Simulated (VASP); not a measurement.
A run of VASP 6.6.1 is set up as follows.

File INCAR:

```
SYSTEM = Cs3SeBr
PREC = Accurate
ENCUT = 500
EDIFF = 1E-6
ISMEAR = 0
SIGMA = 0.05
LREAL = .FALSE.
LASPH = .TRUE.
NELM = 120
ALGO = Normal
ISIF = 2
LWAVE = .FALSE.
LCHARG = .FALSE.
GGA = PS
NBANDS = 28
GGA_COMPAT = .FALSE.
```

File KPOINTS:

```
Automatic mesh
0
G
  4 4 4
  0 0 0
```

POSCAR

```
Cs3SeBr
1.0
    7.2754624173      0.0000000000      0.0000000000
    0.0000000000      7.2754624173      0.0000000000
    0.0000000000      0.0000000000      7.2754624173
Br Se Cs
1 1 3
Direct
    0.0000000000      0.0000000000      0.0000000000
    0.5000000000      0.5000000000      0.5000000000
    0.5000000000      0.5000000000      0.0000000000
    0.5000000000      0.0000000000      0.5000000000
    0.0000000000      0.5000000000      0.5000000000
```

Potentials or basis: VASP PAW PBE potentials, release 64 (Br, Se, Cs_sv).

Run with:

```sh
$ cat potpaw_PBE.64/Br/POTCAR potpaw_PBE.64/Se/POTCAR potpaw_PBE.64/Cs_sv/POTCAR > POTCAR
$ mpirun -np 1 vasp_std > vasp.out
```

(1) What does it give for the band gap on the k mesh?

(2) Estimate the pressure.

Results:

(1) 1.26 eV.

(2) -1.2 GPa.

Caveat: the PAW data sets were made with another functional, which shifts forces and pressure a little; spin-orbit coupling is left out, which moves the levels of the heavy elements.

The PBEsol single point behind this (5 atoms in its input) took 2.1 min (wall time) on one MPI rank of Intel Xeon 8481C. The host was shared, so the time is rough.
